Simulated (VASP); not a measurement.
# Ti4Mo (P6/mmm) in VASP: single point with PBE

Aim: the single point of Ti4Mo with PBE.

Program: VASP 6.6.1. These are calculated values, not measurements. Logs are shortened: lines on timing, memory, paths and dates and some standing lists are left out, and cuts for length are marked.

### Step 1. The cell of the first run

The structure is hexagonal, space group P6/mmm (No. 191). The conventional cell has a = 4.629 Å, b = 4.629 Å, c = 5.051 Å, α = 90.00°, β = 90.00°, γ = 120.00°. Ti (site symmetry -6m2) has 5 Ti at 2.53 to 2.67 Å within 3.3 Å. Within 3.3 Å of Ti (site symmetry -6m2) lie 5 Ti at 2.53 to 2.67 Å and 3 Mo at 2.67 Å. Within 3.5 Å of Mo (site symmetry 6/mmm) lie 6 Ti at 2.67 Å.

The cell was generated, and may not be a known phase.

### Step 2. Single point, PBE

INCAR reads:

```
SYSTEM = Ti4Mo
ALGO = Normal ; EDIFF = 1E-6
ENCUT = 500 ; GGA = PE
GGA_COMPAT = .FALSE. ; ISIF = 2
ISMEAR = 0 ; LASPH = .TRUE.
LCHARG = .FALSE. ; LREAL = .FALSE.
LWAVE = .FALSE. ; NBANDS = 39
NELM = 120 ; PREC = Accurate
SIGMA = 0.2
```

KPOINTS reads:

```
k-points
0
G
  5 5 3
  0 0 0
```

POSCAR reads:

```
Ti4Mo
1.0
    4.6288980995      0.0000000000      0.0000000000
   -2.3144490497      4.0087433457      0.0000000000
    0.0000000000      0.0000000000      5.0512364496
Ti Mo
4 1
Direct
    0.3333333333      0.6666666667      0.5000000000
    0.6666666667      0.3333333333      0.5000000000
    0.3333333333      0.6666666667      0.0000000000
    0.6666666667      0.3333333333      0.0000000000
    0.0000000000      0.0000000000      0.0000000000
```

Potentials or basis: VASP PAW PBE potentials, release 64 (Ti_sv, Mo_sv).

On the command line:

```console
> cat potpaw_PBE.64/Ti_sv/POTCAR potpaw_PBE.64/Mo_sv/POTCAR > POTCAR
> mpirun -np 1 vasp_std > vasp.out
```

OUTCAR:

```text
SYSTEM = Ti4Mo
   EDIFF = 1E-6
   ENCUT = 500
   GGA = PE
   ISIF = 2
   ISMEAR = 0
   LASPH = .TRUE.
   LREAL = .FALSE.
   NELM = 120
   PREC = Accurate

 ion  position               nearest neighbor table
   1  0.333  0.667  0.500-   3 2.53   3 2.53   2 2.67   2 2.67   2 2.67
   2  0.667  0.333  0.500-   4 2.53   4 2.53   1 2.67   1 2.67   1 2.67
   3  0.333  0.667  0.000-   1 2.53   1 2.53   5 2.67   4 2.67   4 2.67   5 2.67   5 2.67   4 2.67

   4  0.667  0.333  0.000-   2 2.53   2 2.53   5 2.67   3 2.67   3 2.67   5 2.67   5 2.67   3 2.67

   5  0.000  0.000  0.000-   3 2.67   4 2.67   3 2.67   4 2.67   4 2.67   3 2.67

  LATTYP: Found a hexagonal cell.
 ALAT       =     4.6288980995
 C/A-ratio  =     1.0912395004

  Lattice vectors:

 A1 = (   4.6288980995,   0.0000000000,   0.0000000000)
 A2 = (  -2.3144490497,   4.0087433457,   0.0000000000)
 A3 = (   0.0000000000,   0.0000000000,   5.0512364496)

Analysis of symmetry for initial positions (statically):
=====================================================================
 Subroutine PRICEL returns:
 Original cell was already a primitive cell.

 Routine SETGRP: Setting up the symmetry group for a
 hexagonal supercell.

 Subroutine GETGRP returns: Found 24 space group operations
 (whereof 24 operations were pure point group operations)
 out of a pool of 24 trial point group operations.

The static configuration has the point symmetry D_6h.

Analysis of symmetry for dynamics (positions and initial velocities):
=====================================================================
 Subroutine PRICEL returns:
 Original cell was already a primitive cell.

 Routine SETGRP: Setting up the symmetry group for a
 hexagonal supercell.

 Subroutine GETGRP returns: Found 24 space group operations
 (whereof 24 operations were pure point group operations)
 out of a pool of 24 trial point group operations.

The dynamic configuration has the point symmetry D_6h.

 Subroutine INISYM returns: Found 24 space group operations
 (whereof 24 operations are pure point group operations),
 and found     1 'primitive' translations

[... 79 lines left out ...]
   ISPIN  =      1    spin polarized calculation?
   LNONCOLLINEAR =      F non collinear calculations
   LSORBIT =      F    spin-orbit coupling
   LASPH  =      T    aspherical Exc in radial PAW
   ENCUT  =  500.0 eV  36.75 Ry    6.06 a.u.   8.44  8.44  9.21*2*pi/ulx,y,z
   NELM   =    120;   NELMIN=  2; NELMDL= -5     # of ELM steps
   EDIFF  = 0.1E-05   stopping-criterion for ELM
   LREAL  =      F    real-space projection
   EDIFFG = 0.1E-04   stopping-criterion for IOM
   NSW    =      0    number of steps for IOM
   IBRION =     -1    ionic relax: 0-MD 1-quasi-New 2-CG
   NFREE  =      0    steps in history (QN), initial steepest desc. (CG)
   ISIF   =      2    stress and relaxation
   ISYM   =      2    0-nonsym 1-usesym 2-fastsym
   POTIM  = 0.5000    time-step for ionic-motion
   TEBEG  =    0.0;   TEEND  =   0.0 temperature during run
   PSTRESS=    0.0 pullay stress
   NELECT =      62.0000    total number of electrons
   NUPDOWN=      -1.0000    fix difference up-down
   EMIN   =  10.00;   EMAX   =-10.00  energy-range for DOS
   EFERMI =   0.00;   METHOD = LEGACY
   ISMEAR =     0;   SIGMA  =   0.20  broadening in eV -4-tet -1-fermi 0-gaus
   EFERMI_NEDOS =   21; number of points for ismear=-14 and -15
   IALGO  =     38    algorithm
   IMIX   =      4    mixing-type and parameters
     AMIX     =   0.40;   BMIX     =  1.00
     AMIX_MAG =   1.60;   BMIX_MAG =  1.00
  volume/ion in A,a.u.               =      18.75       126.51
  Fermi-wavevector in a.u.,A,eV,Ry     =   1.426409  2.695523 27.683011  2.034644
  Thomas-Fermi vector in A             =   2.546689
   LORBIT       =      0    0 simple, 1 ext, 2 COOP (PROOUT), +10 PAW based schemes
   GGA     = PE    functional components
   LHFCALC =     F    Hartree Fock is set to
   AEXX    =    0.0000 exact exchange contribution
   IVDW    =     0    specifies the selected vdW correction
   LEPSILON=     F    determine dielectric tensor
   LRPA    =     F    only Hartree local field effects (RPA)
 non-spin polarized calculation
 Gauss-broadening in eV      SIGMA  =   0.20
  energy-cutoff  :      500.00
  volume of cell :       93.73
 maximum number of plane-waves:      2413
 NGX is ok and might be reduce to    36

 number of electron      61.9999988 magnetization

 Free energy of the ion-electron system (eV)
  ---------------------------------------------------
  ext. energy  EPLUGINS =         0.00000000
  ---------------------------------------------------
  free energy    TOTEN  =       -38.19768096 eV

  energy without entropy =      -38.01636659  energy(sigma->0) =      -38.10702377

 E-fermi :   7.6451     XC(G=0): -11.2258

 val. band max:        7.6439107263   @ k =   0.0000   0.0000   0.3333
 cond. band min:       7.6553012598   @ k =   0.0000   0.0000   0.3333
 fundamental gap:      0.0113905335
 Fermi energy:         7.6450542117

 k-point     1 :       0.0000    0.0000    0.0000
  band No.  band energies     occupation
      1     -52.9517      2.00000
      2     -49.0487      2.00000
      3     -48.8902      2.00000
      4     -48.7425      2.00000
      5     -48.5906      2.00000
      6     -27.1143      2.00000
[... 409 lines left out ...]
     38       9.9049      0.00000
     39      10.1208      0.00000

------------------------ aborting loop because EDIFF is reached ----------------------------------------

  FORCE on cell =-STRESS in cart. coord.  units (eV):
  Direction    XX          YY          ZZ          XY          YZ          ZX
  --------------------------------------------------------------------------------------
  -------------------------------------------------------------------------------------
  Total       -0.1842910     -0.1842910     -0.2201327     -0.0000000      0.0000000      0.0000000
  in kB       -3.1501496     -3.1501496     -3.7628036     -0.0000000      0.0000000      0.0000000
  external PRESSURE =      -3.3543676 kB  Pullay stress =       0.0000000 kB

 VOLUME and BASIS-vectors are now :
 -----------------------------------------------------------------------------
  energy-cutoff  :      500.00
  volume of cell :       93.73
      direct lattice vectors                 reciprocal lattice vectors
     4.628898099  0.000000000  0.000000000     0.216034136  0.124727366  0.000000000
    -2.314449050  4.008743346  0.000000000     0.000000000  0.249454733  0.000000000
     0.000000000  0.000000000  5.051236450     0.000000000  0.000000000  0.197971330

 POSITION                                       TOTAL-FORCE (eV/Angst)
 -----------------------------------------------------------------------------------
     -0.00000      2.67250      2.52562         0.000000     -0.000000      0.000000
      2.31445      1.33625      2.52562        -0.000000      0.000000      0.000000
     -0.00000      2.67250      0.00000         0.000000      0.000000     -0.000000
      2.31445      1.33625      0.00000         0.000000     -0.000000      0.000000
      0.00000      0.00000      0.00000         0.000000      0.000000      0.000000
 -----------------------------------------------------------------------------------
    total drift:                                0.000000      0.000000      0.000000

  FREE ENERGIE OF THE ION-ELECTRON SYSTEM (eV)
  ---------------------------------------------------
  free  energy   TOTEN  =       -38.1976809598 eV

  energy  without entropy=      -38.0163665855  energy(sigma->0) =      -38.10702377
```

stdout:

```text
POSCAR found type information on POSCAR TiMo
 POSCAR found :  2 types and       5 ions
 scaLAPACK will be used
 LDA part: xc-table for (Slater+PW92), standard interpolation
 POSCAR, INCAR and KPOINTS ok, starting setup
 FFT: planning ... GRIDC
 FFT: planning ... GRID_SOFT
 FFT: planning ... GRID
 WAVECAR not read
 entering main loop
```

Run time: 48 s. Hardware: 1 thread of Intel Xeon 8481C, shared host; peak memory 0.22 GiB.

Results:

* Free energy: -38.1977 eV
* Pressure: -0.3 GPa
* Band gap on the k mesh: zero (bands 31 and 32 overlap by 0.44 eV)

Caveat: the k points lie up to 0.41 Å⁻¹ apart.
